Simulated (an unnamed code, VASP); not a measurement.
Pd: VASP beside the unnamed code

Contents of POSCAR:

```
Pd
1.0
    3.8403854400      0.0000000000      0.0000000000
    0.0000000000      3.8403854400      0.0000000000
    0.0000000000      0.0000000000      3.8403854400
Pd
4
Direct
    0.0000000000      0.0000000000      0.0000000000
    0.0000000000      0.5000000000      0.5000000000
    0.5000000000      0.0000000000      0.5000000000
    0.5000000000      0.5000000000      0.0000000000
```

The input INCAR.step1:

```
SYSTEM = Pd
  PREC = Accurate
  ENCUT = 690
  ISMEAR = -1
  SIGMA = 0.05
  LREAL = .False.
  LASPH = .True.
  NELM = 120
  NBANDS = 44
  GGA = PE
  ALGO = Normal
  EDIFF = 1E-5
  LWAVE = .True.
  LCHARG = .False.
  GGA_COMPAT = .False.
```

Contents of INCAR.step2:

```
SYSTEM = Pd
  PREC = Accurate
  ENCUT = 690
  EDIFF = 1E-6
  ISMEAR = -1
  SIGMA = 0.05
  LREAL = .False.
  LASPH = .True.
  NELM = 120
  ALGO = Normal
  ISIF = 2
  LWAVE = .False.
  LCHARG = .False.
  METAGGA = R2SCAN
  LMIXTAU = .True.
  NBANDS = 44
  ISTART = 1
  GGA_COMPAT = .False.
```

File KPOINTS:

```
regular mesh
0
Gamma
  7 7 7
  0 0 0
```

input.yaml

```yaml
crystal:
  lattice:
    - [3.84038544, 0.0, 0.0]
    - [0.0, 3.84038544, 0.0]
    - [0.0, 0.0, 3.84038544]
  atoms:
    - { symbol: Pd, position: [0.0, 0.0, 0.0] }
    - { symbol: Pd, position: [0.0, 0.5, 0.5] }
    - { symbol: Pd, position: [0.5, 0.0, 0.5] }
    - { symbol: Pd, position: [0.5, 0.5, 0.0] }
hamiltonian:
  xc: r2scan
  pseudopotentials: { kind: paw }
kpoints:
  mp_grid: { grid: [7, 7, 7] }
scf:
  occupations: { method: fermi_dirac, width: 0.05 }
output:
  forces: true
  stress: true
  eigenvalues: true
  write_density: true
  write_potential: true
  elf: true
  volumetric_format: npy
```

Change from the starting cell: volume scaled by 0.96.

Alike in both runs: functional r2SCAN; k mesh 7 × 7 × 7; occupations fermi-dirac, width 0.05 eV; no spin polarisation.

```csv
,VASP,unnamed code
version,VASP 6.6.1,unnamed code
potentials or method,"VASP PAW PBE potentials, release 64 (Pd_sv_GW)",unnamed-code PAW
plane-wave cutoff (eV),690,500
valence electrons in the cell,72,72
task,single point,electron localisation function
```

```tsv
	VASP	unnamed code	unnamed code less VASP
gap on the k mesh at the Fermi level (eV)	none	none	-
pressure (GPa)	11.7	11.6	-0.12
```

VASP's potentials were made for PBE, not for r2SCAN. A gap of «none» marks a metal or a gap that the smearing closes. The functional is the same, so the differences come from potentials, cutoffs and numerics.

Run times:

|  | VASP | unnamed code |
| --- | --- | --- |
| wall time | not given | 4.5 s |
| run on | 1 core | 1 thread |
| processor | Intel Xeon Platinum 8259CL (Skylake/Cascade Lake) | Intel Xeon at 2.3 GHz |
| launch command | `mpirun -np 1 vasp_std > vasp.out` | `dft run input.yaml --threads 1 --pin off --max-ram 3584MiB --backend cpu --events-out ev --progress --plain --runs-dir out` |

Each run was timed once on a shared host, so it is rough. A time includes anything else that the run computed. The unnamed code was a development build. These times show the scale of the cost.
